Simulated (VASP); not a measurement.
# MgS in VASP: further runs, part 2 of 2

VASP 6.6.1. The steps go on from the part before.

## 5. Single point, PBE (strain -0.030 along x and y, +0.000 along z)

Contents of INCAR:

```
PREC = Accurate
ENCUT = 600
EDIFF = 1E-6
ISMEAR = 0
SIGMA = 0.05
LREAL = F
LASPH = T
NELM = 120
ALGO = Normal
ISIF = 2
LWAVE = F
LCHARG = F
GGA = PE
NBANDS = 11
GGA_COMPAT = F
```

Contents of KPOINTS:

```
regular mesh
0
Gamma
  8 8 8
```

Contents of POSCAR:

```
MgS
1.0
    0.0000000000      2.5236005000      2.6016500000
    2.5236005000      0.0000000000      2.6016500000
    2.5236005000      2.5236005000      0.0000000000
Mg S
1 1
Direct
    0.0000000000      0.0000000000      0.0000000000
    0.5000000000      0.5000000000      0.5000000000
```

Potentials or basis: VASP PAW PBE potentials, release 64 (Mg, S).

Run with:

```
> cat potpaw_PBE.64/Mg/POTCAR potpaw_PBE.64/S/POTCAR > POTCAR
> mpirun -np 1 vasp_std > vasp.out
```

OUTCAR:

```text
PREC = Accurate
   ENCUT = 600
   EDIFF = 1E-6
   ISMEAR = 0
   LREAL = F
   LASPH = T
   NELM = 120
   ISIF = 2
   GGA = PE

 ion  position               nearest neighbor table
   1  0.000  0.000  0.000-   2 2.52   2 2.52   2 2.52   2 2.52   2 2.60   2 2.60
   2  0.500  0.500  0.500-   1 2.52   1 2.52   1 2.52   1 2.52   1 2.60   1 2.60

  LATTYP: Found a body centered tetragonal cell.
 ALAT       =     3.5689100531
 C/A-ratio  =     1.4579521262

  Lattice vectors:

 A1 = (  -2.5236005000,   0.0000000000,   2.6016500000)
 A2 = (   2.5236005000,   0.0000000000,   2.6016500000)
 A3 = (   0.0000000000,   2.5236005000,  -2.6016500000)

Analysis of symmetry for initial positions (statically):
=====================================================================
 Subroutine PRICEL returns:
 Original cell was already a primitive cell.

 Routine SETGRP: Setting up the symmetry group for a
 body centered tetragonal supercell.

 Subroutine GETGRP returns: Found 16 space group operations
 (whereof 16 operations were pure point group operations)
 out of a pool of 16 trial point group operations.

[... 173 lines left out ...]
      2       4.2436      2.00000
      3       4.2436      2.00000
      4       4.3658      2.00000
      5       8.4946      0.00000
      6      11.9801      0.00000
      7      12.3100      0.00000
      8      12.3100      0.00000
      9      14.4764      0.00000
     10      14.9162      0.00000
     11      16.9721      0.00000
[... 309 lines left out ...]
 k-point    24 :       0.3750    0.0000    0.1250
  band No.  band energies     occupation
      1      -7.6218      2.00000
      2       0.2752      2.00000
      3       3.3012      2.00000
      4       3.3906      2.00000
      5       9.6568      0.00000
      6      11.1416      0.00000
      7      12.3749      0.00000
      8      12.8123      0.00000
      9      16.1066      0.00000
     10      17.3552      0.00000
     11      17.6531      0.00000

 [... further k-points ...]

------------------------ aborting loop because EDIFF is reached ----------------------------------------

  FORCE on cell =-STRESS in cart. coord.  units (eV):
  Direction    XX          YY          ZZ          XY          YZ          ZX
  --------------------------------------------------------------------------------------
  -------------------------------------------------------------------------------------
  Total        1.6292709      1.6292709      0.7491621      0.0000000     -0.0000000     -0.0000000
  in kB       78.7741650     78.7741650     36.2214871      0.0000000     -0.0000000     -0.0000000
  external PRESSURE =      64.5899390 kB  Pullay stress =       0.0000000 kB

 VOLUME and BASIS-vectors are now :
 -----------------------------------------------------------------------------
  energy-cutoff  :      600.00
  volume of cell :       33.14
      direct lattice vectors                 reciprocal lattice vectors
     0.000000000  2.523600500  2.601650000    -0.198129617  0.198129617  0.192185728
     2.523600500  0.000000000  2.601650000     0.198129617 -0.198129617  0.192185728
     2.523600500  2.523600500  0.000000000     0.198129617  0.198129617 -0.192185728

 POSITION                                       TOTAL-FORCE (eV/Angst)
 -----------------------------------------------------------------------------------
      0.00000      0.00000      0.00000         0.000000      0.000000     -0.000000
      2.52360      2.52360      2.60165         0.000000     -0.000000      0.000000
 -----------------------------------------------------------------------------------
    total drift:                               -0.000000     -0.000000      0.000000

  FREE ENERGIE OF THE ION-ELECTRON SYSTEM (eV)
  ---------------------------------------------------
  free  energy   TOTEN  =        -8.4482686578 eV

  energy  without entropy=       -8.4482686578  energy(sigma->0) =       -8.44826866
```

OSZICAR:

```text
N       E                     dE             d eps       ncg     rms          rms(c)
DAV:   1     0.232078179116E+02    0.23208E+02   -0.38531E+03  1354   0.668E+02
DAV:   2    -0.740288088010E+01   -0.30611E+02   -0.29452E+02  1628   0.105E+02
DAV:   3    -0.882576748588E+01   -0.14229E+01   -0.14198E+01  1670   0.237E+01
DAV:   4    -0.883397680931E+01   -0.82093E-02   -0.82086E-02  1549   0.206E+00
DAV:   5    -0.883404089399E+01   -0.64085E-04   -0.64084E-04  1627   0.182E-01    0.470E+00
DAV:   6    -0.848805999801E+01    0.34598E+00   -0.71172E-01  1469   0.342E+00    0.370E+00
DAV:   7    -0.844807515832E+01    0.39985E-01   -0.21806E-01  1561   0.206E+00    0.239E+00
DAV:   8    -0.844848498025E+01   -0.40982E-03   -0.13190E-02  1454   0.702E-01    0.102E+00
DAV:   9    -0.844825617775E+01    0.22880E-03   -0.67617E-04  1507   0.155E-01    0.336E-01
DAV:  10    -0.844827160286E+01   -0.15425E-04   -0.18300E-04  1539   0.634E-02    0.374E-02
DAV:  11    -0.844826872342E+01    0.28794E-05   -0.18786E-05  1532   0.195E-02    0.165E-02
DAV:  12    -0.844826865778E+01    0.65638E-07   -0.64084E-07   915   0.509E-03
   1 F= -.84482687E+01 E0= -.84482687E+01  d E =-.940013E-19
```

It took 21 s on 1 thread of Intel Xeon Platinum 8375C at 2.90GHz (Ice Lake), shared host; peak memory 0.18 GiB.

What came out:

| Item | Value |
| --- | --- |
| Free energy | -8.4483 eV |
| Pressure | 6.5 GPa |
| Band gap on the k mesh | 2.77 eV (least direct gap 4.13 eV) |

Levels at points of the mesh, in eV from the valence-band top:
```tsv
k point	band 1	band 2	band 3	band 4	band 5	band 6	band 7	band 8	band 9
(0.00, 0.00, 0.00)	-13.11	-0.12	-0.12	0.00	4.13	7.61	7.94	7.94	10.11
(0.50, 0.00, 0.00)	-11.64	-5.24	-0.80	-0.69	4.54	6.75	7.07	10.71	12.43
(0.50, 0.50, 0.00)	-11.31	-4.63	-1.80	-1.80	2.96	4.19	12.33	12.87	14.08
(0.50, 0.00, 0.50)	-11.18	-4.59	-2.09	-1.82	2.77	4.09	12.63	12.92	13.43
```

Caveat: the cell differs from its parent crystal (strain -0.030 along x and y, +0.000 along z); the cell stands under pressure.

## 6. Single point, PBE (strain -0.030 along x and y, -0.015 along z)

Contents of INCAR:

```
PREC = Accurate
ENCUT = 600
EDIFF = 1E-6
ISMEAR = 0
SIGMA = 0.05
LREAL = False
LASPH = True
NELM = 120
ALGO = Normal
ISIF = 2
LWAVE = False
LCHARG = True
GGA = PE
LELF = True
LVHAR = True
NBANDS = 11
GGA_COMPAT = False
```

Contents of KPOINTS:

```
Automatic mesh
0
Gamma
  8 8 8
```

Contents of POSCAR:

```
MgS
1.0
    0.0000000000      2.5236005000      2.5626252500
    2.5236005000      0.0000000000      2.5626252500
    2.5236005000      2.5236005000      0.0000000000
Mg S
1 1
Direct
    0.0000000000      0.0000000000      0.0000000000
    0.5000000000      0.5000000000      0.5000000000
```

Potentials or basis: VASP PAW PBE potentials, release 64 (Mg, S).

Run with:

```
> cat potpaw_PBE.64/Mg/POTCAR potpaw_PBE.64/S/POTCAR > POTCAR
> mpirun -np 1 vasp_std > vasp.out
```

Wall time 22 s (1 thread of Intel Xeon Platinum 8375C at 2.90GHz (Ice Lake), shared host); peak memory 0.18 GiB.

The run converged. Its results:

- Free energy: -8.4329 eV
- Pressure: 7.9 GPa
- Band gap on the k mesh: 2.87 eV (least direct gap 4.30 eV)

Stress tensor (GPa, compression positive):
```
8.66 0.00 0.00
0.00 8.66 0.00
0.00 0.00 6.31
```

Levels at points of the mesh, in eV from the valence-band top:
| k point | band 2 | band 3 | band 4 | band 5 | band 6 | band 7 |
| --- | --- | --- | --- | --- | --- | --- |
| (0.00, 0.00, 0.00) | -0.06 | -0.06 | 0.00 | 4.30 | 7.74 | 7.91 |
| (0.50, 0.00, 0.00) | -5.29 | -0.75 | -0.70 | 4.61 | 6.87 | 7.04 |
| (0.50, 0.50, 0.00) | -4.66 | -1.85 | -1.85 | 2.96 | 4.14 | 12.63 |
| (0.50, 0.00, 0.50) | -4.64 | -2.00 | -1.86 | 2.87 | 4.09 | 12.78 |

Caveat: the cell differs from its parent crystal (strain -0.030 along x and y, -0.015 along z); the cell stands under pressure.

## 7. Summary

```tsv
cell	gap on the mesh (eV)	pressure (GPa)
a = 3.624 Å, angles 60.0°, 2 atoms	2.87	4.8
a = 3.734 Å, angles 60.0°, 2 atoms	2.68	-2.3
a = 3.790 Å, angles 60.0°, 2 atoms	2.58	-4.9
a = 3.625, b = 3.625, c = 3.569 Å, angles 60.5, 60.5, 59.0°, 2 atoms	2.77	6.5
a = 3.597, b = 3.597, c = 3.569 Å, angles 60.3, 60.3, 59.5°, 2 atoms	2.87	7.9
```

Alike in all rows: task single point; level PBE; potentials or basis VASP PAW PBE potentials, release 64 (Mg, S); no spin polarisation; k mesh 8 × 8 × 8; cutoff (eV) 600; smearing gaussian 0.05 eV.

Caveats: the cell stands under pressure (at least some runs); the cell stands under tension (at least some runs).

Total energies depend on the potentials used, so only differences within one code and one set of settings carry meaning.
